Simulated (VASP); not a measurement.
# BP (P1) in VASP: notebook

Runs on BP. Level: r2SCAN. Tasks: single point.

Everything below comes from runs of VASP 6.6.1. Logs are shortened: lines on timing, memory, paths and dates and some standing lists are left out, and cuts for length are marked.

## Step 1: The cell of the first run

The typed cell holds 16 atoms: a = 6.416 Å, b = 6.416 Å, c = 6.416 Å, α = 60.00°, β = 60.00°, γ = 60.00°.

## Step 2: Single point, r2SCAN

POSCAR

```
BP
1.0
    0.0000000000      4.5366313447      4.5366313447
    4.5366313447      0.0000000000      4.5366313447
    4.5366313447      4.5366313447      0.0000000000
B P
8 8
Direct
   -0.0002624194      0.0002269305     -0.0028431889
    0.0002674892     -0.0051252787      0.5030630277
   -0.0037535560      0.4967563659      0.0039122641
    0.0002885401      0.5023143445      0.5034230967
    0.4977198561      0.0046134452     -0.0015823415
    0.5029972300      0.0018595295      0.4951039283
    0.4983394788      0.5091023106     -0.0046458481
    0.4994550643      0.5036844139      0.4971412329
    0.1232617238      0.1247128005      0.1251388876
    0.1282258698      0.1242085718      0.6224267051
    0.1229985330      0.6230409273      0.1287360501
    0.1246393981      0.6242717966      0.6271230311
    0.6264962445      0.1336111431      0.1167111585
    0.6289167629      0.1247770553      0.6241883646
    0.6242624284      0.6284884716      0.1199375613
    0.6272721506      0.6273087416      0.6241530962
```

INCAR.step1

```
SYSTEM = BP
  ALGO = Normal
  EDIFF = 1E-4
  ENCUT = 520
  GGA = PE
  ISMEAR = -1
  LASPH = .True.
  LCHARG = .False.
  LREAL = Auto
  LWAVE = .True.
  NBANDS = 46
  NELM = 100
  PREC = Accurate
  SIGMA = 0.02
```

INCAR.step2

```
SYSTEM = BP
  ALGO = Normal
  EDIFF = 1E-6
  ENCUT = 520
  ISIF = 2
  ISMEAR = -1
  ISTART = 1
  LASPH = .True.
  LCHARG = .False.
  LMIXTAU = .True.
  LREAL = Auto
  LWAVE = .False.
  METAGGA = R2SCAN
  NBANDS = 46
  NELM = 100
  PREC = Accurate
  SIGMA = 0.02
```

KPOINTS

```
k-points
0
Gamma
  4 4 4
  0 0 0
```

Potentials or basis: VASP PAW PBE potentials, release 64 (B, P).

Run with:

```bash
> cat potpaw_PBE.64/B/POTCAR potpaw_PBE.64/P/POTCAR > POTCAR
> cp INCAR.step1 INCAR
> mpirun -np 1 vasp_std > vasp.out
> cp INCAR.step2 INCAR
> mpirun -np 1 vasp_std > vasp.out
```

OUTCAR:

```text
SYSTEM = BP
   EDIFF = 1E-6
   ENCUT = 520
   ISIF = 2
   ISMEAR = -1
   ISTART = 1
   LASPH = .True.
   LREAL = Auto
   METAGGA = R2SCAN
   NELM = 100
   PREC = Accurate

 ion  position               nearest neighbor table
   1  1.000  0.000  0.997-  13 1.96  10 1.96   9 1.97  11 1.98
   2  0.000  0.995  0.503-  12 1.94  14 1.95  10 1.97   9 1.98
   3  0.996  0.497  0.004-   9 1.95  15 1.95  12 1.97  11 1.98
   4  0.000  0.502  0.503-  12 1.94  16 1.95  11 1.96  10 1.98
   5  0.498  0.005  0.998-  14 1.96   9 1.96  13 1.97  15 1.97
   6  0.503  0.002  0.495-  16 1.96  10 1.96  14 1.98  13 1.98
[... 8 lines left out ...]
  15  0.624  0.628  0.120-   7 1.94   3 1.95   5 1.97   8 1.98
  16  0.627  0.627  0.624-   7 1.94   4 1.95   6 1.96   8 1.98

  LATTYP: Found a face centered cubic cell.
 ALAT       =     9.0732626894

  Lattice vectors:

 A1 = (   0.0000000000,   4.5366313447,   4.5366313447)
 A2 = (   4.5366313447,   0.0000000000,   4.5366313447)
 A3 = (   4.5366313447,   4.5366313447,   0.0000000000)

Analysis of symmetry for initial positions (statically):
=====================================================================
 Subroutine PRICEL returns:
 Original cell was already a primitive cell.

 Routine SETGRP: Setting up the symmetry group for a
 face centered cubic supercell.

 Subroutine GETGRP returns: Found  1 space group operations
 (whereof  1 operations were pure point group operations)
 out of a pool of 48 trial point group operations.

The static configuration has the point symmetry C_1 .

Analysis of symmetry for dynamics (positions and initial velocities):
=====================================================================
 Subroutine PRICEL returns:
 Original cell was already a primitive cell.

 Routine SETGRP: Setting up the symmetry group for a
 face centered cubic supercell.

 Subroutine GETGRP returns: Found  1 space group operations
 (whereof  1 operations were pure point group operations)
 out of a pool of 48 trial point group operations.

The dynamic configuration has the point symmetry C_1 .

 Subroutine INISYM returns: Found  1 space group operations
 (whereof  1 operations are pure point group operations),
 and found     1 'primitive' translations

----------------------------------------------------------------------------------------

                                     Primitive cell

  volume of cell :     186.7370

  direct lattice vectors                    reciprocal lattice vectors
     0.000000000  4.536631345  4.536631345    -0.110213937  0.110213937  0.110213937
     4.536631345  0.000000000  4.536631345     0.110213937 -0.110213937  0.110213937
     4.536631345  4.536631345  0.000000000     0.110213937  0.110213937 -0.110213937

  length of vectors
     6.415765575  6.415765575  6.415765575     0.190896138  0.190896138  0.190896138

  position of ions in fractional coordinates (direct lattice)
     0.999737581  0.000226930  0.997156811
     0.000267489  0.994874721  0.503063028
     0.996246444  0.496756366  0.003912264
     0.000288540  0.502314345  0.503423097
     0.497719856  0.004613445  0.998417659
     0.502997230  0.001859530  0.495103928
[... 8 lines left out ...]
     0.624262428  0.628488472  0.119937561
     0.627272151  0.627308742  0.624153096

  ion indices of the primitive-cell ions
   primitive index   ion index
                 1           1
                 2           2
                 3           3
                 4           4
                 5           5
                 6           6
[... 8 lines left out ...]
                15          15
                16          16

----------------------------------------------------------------------------------------

 KPOINTS: k-points

Automatic generation of k-mesh.
 Grid dimensions read from file:
 generate k-points for:    4    4    4

 Generating k-lattice:

  Cartesian coordinates                     Fractional coordinates (reciprocal lattice)
    -0.027553484  0.027553484  0.027553484     0.250000000  0.000000000  0.000000000
     0.027553484 -0.027553484  0.027553484     0.000000000  0.250000000  0.000000000
     0.027553484  0.027553484 -0.027553484     0.000000000  0.000000000  0.250000000

  Length of vectors
     0.047724035  0.047724035  0.047724035

  Shift w.r.t. Gamma in fractional coordinates (k-lattice)
     0.000000000  0.000000000  0.000000000

 Subroutine IBZKPT returns following result:
 ===========================================

 Found     36 irreducible k-points:

 Following reciprocal coordinates:
            Coordinates               Weight
  0.000000  0.000000  0.000000      1.000000
  0.250000  0.000000  0.000000      2.000000
  0.000000  0.250000  0.000000      2.000000
  0.000000  0.000000  0.250000      2.000000
  0.250000  0.250000  0.250000      2.000000
  0.500000  0.000000  0.000000      1.000000
[... 16 lines left out ...]
  0.250000  0.500000  0.500000      2.000000
  0.500000  0.000000  0.250000      2.000000
 [... further k-points ...]
   k-points           NKPTS =     36   k-points in BZ     NKDIM =     36   number of bands    NBANDS=     46
   number of dos      NEDOS =    301   number of ions     NIONS =     16
   total plane-waves  NPLWV = 110592
   dimension x,y,z NGX =    48 NGY =   48 NGZ =   48
   dimension x,y,z NGXF=    96 NGYF=   96 NGZF=   96
   ions per type =               8   8
   NGX,Y,Z   is equivalent  to a cutoff of  12.44, 12.44, 12.44 a.u.
   NGXF,Y,Z  is equivalent  to a cutoff of  24.88, 24.88, 24.88 a.u.
 SYSTEM =  BP
   PREC   = accura    normal or accurate (medium, high low for compatibility)
   ISTART =      1    job   : 0-new  1-cont  2-samecut
   ICHARG =      0    charge: 1-file 2-atom 10-const
   ISPIN  =      1    spin polarized calculation?
   LNONCOLLINEAR =      F non collinear calculations
   LSORBIT =      F    spin-orbit coupling
   LASPH  =      T    aspherical Exc in radial PAW
   ENCUT  =  520.0 eV  38.22 Ry    6.18 a.u.  11.93 11.93 11.93*2*pi/ulx,y,z
   NELM   =    100;   NELMIN=  2; NELMDL=  0     # of ELM steps
   EDIFF  = 0.1E-05   stopping-criterion for ELM
   LREAL  =      T    real-space projection
   EDIFFG = 0.1E-04   stopping-criterion for IOM
   NSW    =      0    number of steps for IOM
   IBRION =     -1    ionic relax: 0-MD 1-quasi-New 2-CG
   NFREE  =      0    steps in history (QN), initial steepest desc. (CG)
   ISIF   =      2    stress and relaxation
   ISYM   =      2    0-nonsym 1-usesym 2-fastsym
   POTIM  = 0.5000    time-step for ionic-motion
   TEBEG  =    0.0;   TEEND  =   0.0 temperature during run
   PSTRESS=    0.0 pullay stress
   NELECT =      64.0000    total number of electrons
   NUPDOWN=      -1.0000    fix difference up-down
   EMIN   =  10.00;   EMAX   =-10.00  energy-range for DOS
   EFERMI =   0.00;   METHOD = LEGACY
   ISMEAR =    -1;   SIGMA  =   0.02  broadening in eV -4-tet -1-fermi 0-gaus
   EFERMI_NEDOS =   21; number of points for ismear=-14 and -15
   IALGO  =     38    algorithm
   IMIX   =      4    mixing-type and parameters
     AMIX     =   0.40;   BMIX     =  1.00
     AMIX_MAG =   1.60;   BMIX_MAG =  1.00
  volume/ion in A,a.u.               =      11.67        78.76
  Fermi-wavevector in a.u.,A,eV,Ry     =   1.145666  2.164995 17.858333  1.312550
  Thomas-Fermi vector in A             =   2.282353
   LORBIT       =      0    0 simple, 1 ext, 2 COOP (PROOUT), +10 PAW based schemes
   METAGGA = R2SCAN    functional components
   LHFCALC =     F    Hartree Fock is set to
   AEXX    =    0.0000 exact exchange contribution
   IVDW    =     0    specifies the selected vdW correction
   LEPSILON=     F    determine dielectric tensor
   LRPA    =     F    only Hartree local field effects (RPA)
 non-spin polarized calculation
  energy-cutoff  :      520.00
  volume of cell :      186.74
 maximum number of plane-waves:      5044
   NGX = 23   NGY = 23   NGZ = 23

 number of electron      64.0000000 magnetization

 Free energy of the ion-electron system (eV)
  ---------------------------------------------------
  ext. energy  EPLUGINS =         0.00000000
  ---------------------------------------------------
  free energy    TOTEN  =      -138.41177394 eV

  energy without entropy =     -138.41177394  energy(sigma->0) =     -138.41177394

 E-fermi :   7.8949     XC(G=0): -11.5049

 val. band max:        7.4433541010   @ k =   0.0000   0.0000   0.0000
 cond. band min:       8.8694993810   @ k =   0.0000   0.0000   0.0000
 fundamental gap:      1.4261452800
 Fermi energy:         7.8949478550

 k-point     1 :       0.0000    0.0000    0.0000
  band No.  band energies     occupation
      1      -8.8703      2.00000
      2      -5.4094      2.00000
      3      -5.3903      2.00000
      4      -5.3709      2.00000
      5      -5.3294      2.00000
      6      -3.7190      2.00000
[... 36 lines left out ...]
     43      11.5369      0.00000
     44      11.5409      0.00000

 k-point     2 :       0.2500    0.0000    0.0000
  band No.  band energies     occupation
      1      -8.5747      2.00000
      2      -6.3784      2.00000
      3      -5.3132      2.00000
      4      -5.2874      2.00000
      5      -5.2751      2.00000
      6      -4.3039      2.00000
[... 36 lines left out ...]
     43      11.6606      0.00000
     44      11.6707      0.00000

 k-point     3 :       0.0000    0.2500    0.0000
  band No.  band energies     occupation
      1      -8.5750      2.00000
      2      -6.3828      2.00000
      3      -5.3220      2.00000
      4      -5.2975      2.00000
      5      -5.2451      2.00000
      6      -4.2980      2.00000
[... 976 lines left out ...]
     43      13.2391      0.00000
     44      13.2681      0.00000

 k-point    24 :       0.5000    0.0000    0.2500
  band No.  band energies     occupation
      1      -7.7983      2.00000
      2      -7.0505      2.00000
      3      -6.2893      2.00000
      4      -5.6552      2.00000
      5      -5.6408      2.00000
      6      -4.6252      2.00000
[... 36 lines left out ...]
     43      13.2077      0.00000
     44      13.2451      0.00000

 [... further k-points ...]

 [bands above 44 left out]

------------------------ aborting loop because EDIFF is reached ----------------------------------------

  FORCE on cell =-STRESS in cart. coord.  units (eV):
  Direction    XX          YY          ZZ          XY          YZ          ZX
  --------------------------------------------------------------------------------------
  -------------------------------------------------------------------------------------
  Total       -0.4890008     -0.5119606     -0.5505310     -0.2239462      0.2701880     -0.1367839
  in kB       -4.1955575     -4.3925498     -4.7234777     -1.9214270      2.3181744     -1.1735862
  external PRESSURE =      -4.4371950 kB  Pullay stress =       0.0000000 kB

 VOLUME and BASIS-vectors are now :
 -----------------------------------------------------------------------------
  energy-cutoff  :      520.00
  volume of cell :      186.74
      direct lattice vectors                 reciprocal lattice vectors
     0.000000000  4.536631345  4.536631345    -0.110213937  0.110213937  0.110213937
     4.536631345  0.000000000  4.536631345     0.110213937 -0.110213937  0.110213937
     4.536631345  4.536631345  0.000000000     0.110213937  0.110213937 -0.110213937

 POSITION                                       TOTAL-FORCE (eV/Angst)
 -----------------------------------------------------------------------------------
      4.52476      9.05917      4.53647        -0.010298      0.154549      0.066458
      6.79559      2.28342      4.51459         0.106745     -0.161362      0.534574
      2.27135      4.53735      6.77320         0.025491      0.042343      0.443027
      4.56266      2.28515      2.28012        -0.488842     -0.088152     -0.256750
      4.55038      6.78742      2.27890        -0.117366      0.091371      0.118818
      2.25454      4.52802      2.29035         0.102579      0.041492      0.207973
[... 8 lines left out ...]
      3.39533      3.37616      5.68327         0.595037      0.290918     -0.031027
      5.67742      5.67726      5.69157        -0.153572     -0.562113     -0.027840
 -----------------------------------------------------------------------------------
    total drift:                                0.001930     -0.002815     -0.001209

  FREE ENERGIE OF THE ION-ELECTRON SYSTEM (eV)
  ---------------------------------------------------
  free  energy   TOTEN  =      -138.4117739407 eV

  energy  without entropy=     -138.4117739407  energy(sigma->0) =     -138.41177394
```

Wall time 33 min (1 thread of Intel Xeon Platinum 8259CL at 2.50GHz (Skylake/Cascade Lake), shared host); peak memory 0.44 GiB.

What came out:

| Item | Value |
| --- | --- |
| Free energy | -138.4118 eV |
| Pressure | -0.4 GPa |
| Largest force | 0.663 eV/Å |
| Band gap on the k mesh | 1.43 eV |

Forces on the atoms (eV/Å):
```
B   -0.010  0.155  0.066
B    0.107 -0.161  0.535
B    0.025  0.042  0.443
B   -0.489 -0.088 -0.257
B   -0.117  0.091  0.119
B    0.103  0.041  0.208
B   -0.187  0.092 -0.432
B   -0.151  0.308  0.012
P   -0.095  0.125 -0.185
P    0.118  0.000 -0.022
P    0.038 -0.338  0.225
P   -0.020  0.342  0.045
P    0.068  0.253 -0.525
P    0.168 -0.591 -0.174
P    0.595  0.291 -0.031
P   -0.154 -0.562 -0.028
```

Stress tensor (GPa, compression positive):
```
-0.42 -0.19 -0.12
-0.19 -0.44  0.23
-0.12  0.23 -0.47
```

Caveat: the atoms stand as in a frame of molecular dynamics; the PAW data sets were made with another functional, which shifts forces and pressure a little. A k mesh can miss the band edges.

## Step 3: Single point, r2SCAN

POSCAR

```
BP
1.0
    0.0000000000      4.5366313447      4.5366313447
    4.5366313447      0.0000000000      4.5366313447
    4.5366313447      4.5366313447      0.0000000000
B P
8 8
Direct
    0.0018695590     -0.0013268656     -0.0087072316
    0.0056921090     -0.0029513088      0.5009459282
   -0.0072926358      0.5055414085     -0.0020006034
   -0.0008365238      0.4892081440      0.5122682059
    0.4952400425      0.0056066932      0.0008112848
    0.5045448541      0.0081117457      0.4907449671
    0.4917730427      0.5075473022     -0.0045487496
    0.4975741533      0.5109860872      0.4997178143
    0.1242624664      0.1242787781      0.1233066911
    0.1294133147      0.1254453926      0.6214744567
    0.1235315276      0.6240956747      0.1291303955
    0.1265846740      0.6238723813      0.6262228037
    0.6260213326      0.1369866654      0.1153353579
    0.6291900935      0.1257229113      0.6232429495
    0.6245075442      0.6323732924      0.1211690918
    0.6262440750      0.6296602662      0.6228704264
```

INCAR.step1

```
PREC = Accurate
ENCUT = 520
ISMEAR = -1
SIGMA = 0.02
LREAL = Auto
LASPH = T
NELM = 100
NBANDS = 46
GGA = PE
ALGO = Normal
EDIFF = 1E-4
LWAVE = T
LCHARG = F
```

INCAR.step2

```
PREC = Accurate
ENCUT = 520
EDIFF = 1E-6
ISMEAR = -1
SIGMA = 0.02
LREAL = Auto
LASPH = T
NELM = 100
ALGO = Normal
ISIF = 2
LWAVE = F
LCHARG = F
METAGGA = R2SCAN
LMIXTAU = T
NBANDS = 46
ISTART = 1
```

KPOINTS

```
Automatic mesh
0
Gamma
  4 4 4
```

Potentials or basis: VASP PAW PBE potentials, release 64 (B, P).

Run with:

```bash
> cat potpaw_PBE.64/B/POTCAR potpaw_PBE.64/P/POTCAR > POTCAR
> cp INCAR.step1 INCAR
> mpirun -np 1 vasp_std > vasp.out
> cp INCAR.step2 INCAR
> mpirun -np 1 vasp_std > vasp.out
```

It took 32 min on 1 thread of Intel Xeon Platinum 8259CL at 2.50GHz (Skylake/Cascade Lake), shared host; peak memory 0.44 GiB.

The run converged. Its results:

| Quantity | Value |
| --- | --- |
| Free energy | -138.2874 eV |
| Pressure | -0.3 GPa |
| Largest force | 1.400 eV/Å |
| Band gap on the k mesh | 1.35 eV |

Forces on the atoms (eV/Å):
```
B    0.708  0.536  0.042
B   -0.065 -0.609 -0.087
B   -0.188  0.925  0.157
B    0.141 -0.843  1.109
B   -0.329 -0.008  0.429
B   -0.017  0.291 -0.081
B    0.210  0.636  0.636
B   -0.977  0.279 -0.300
P    0.281 -0.323 -0.001
P   -0.470  0.348 -0.298
P    0.006 -0.536 -0.508
P    0.118 -0.091 -0.058
P   -0.316  0.225 -0.637
P    0.466 -0.316  0.255
P    0.233 -0.254 -0.668
P    0.199 -0.262  0.011
```

Stress tensor (GPa, compression positive):
```
-0.27 -0.60 -0.32
-0.60 -0.35  0.12
-0.32  0.12 -0.35
```

Levels at points of the mesh, in eV from the valence-band top:
| k point | band 30 | band 31 | band 32 | band 33 | band 34 | band 35 |
| --- | --- | --- | --- | --- | --- | --- |
| (0.00, 0.00, 0.00) | -0.25 | -0.07 | 0.00 | 1.37 | 1.42 | 1.46 |
| (0.50, 0.00, 0.00) | -1.26 | -1.21 | -1.19 | 2.56 | 2.65 | 2.67 |
| (0.00, 0.50, 0.00) | -1.30 | -1.25 | -1.17 | 2.55 | 2.62 | 2.68 |
| (0.00, 0.00, 0.50) | -1.38 | -1.29 | -1.10 | 2.56 | 2.59 | 2.64 |
| (0.50, 0.50, 0.50) | -1.36 | -1.34 | -1.12 | 2.52 | 2.60 | 2.62 |
| (0.50, 0.50, 0.00) | -2.18 | -2.11 | -2.06 | 1.89 | 1.93 | 3.98 |
| (0.00, 0.50, 0.50) | -2.15 | -2.12 | -2.08 | 1.91 | 1.91 | 4.00 |
| (0.50, 0.00, 0.50) | -2.21 | -2.13 | -2.00 | 1.87 | 1.96 | 3.98 |

Caveat: the atoms stand as in a frame of molecular dynamics; the PAW data sets were made with another functional, which shifts forces and pressure a little. A k mesh can miss the band edges.
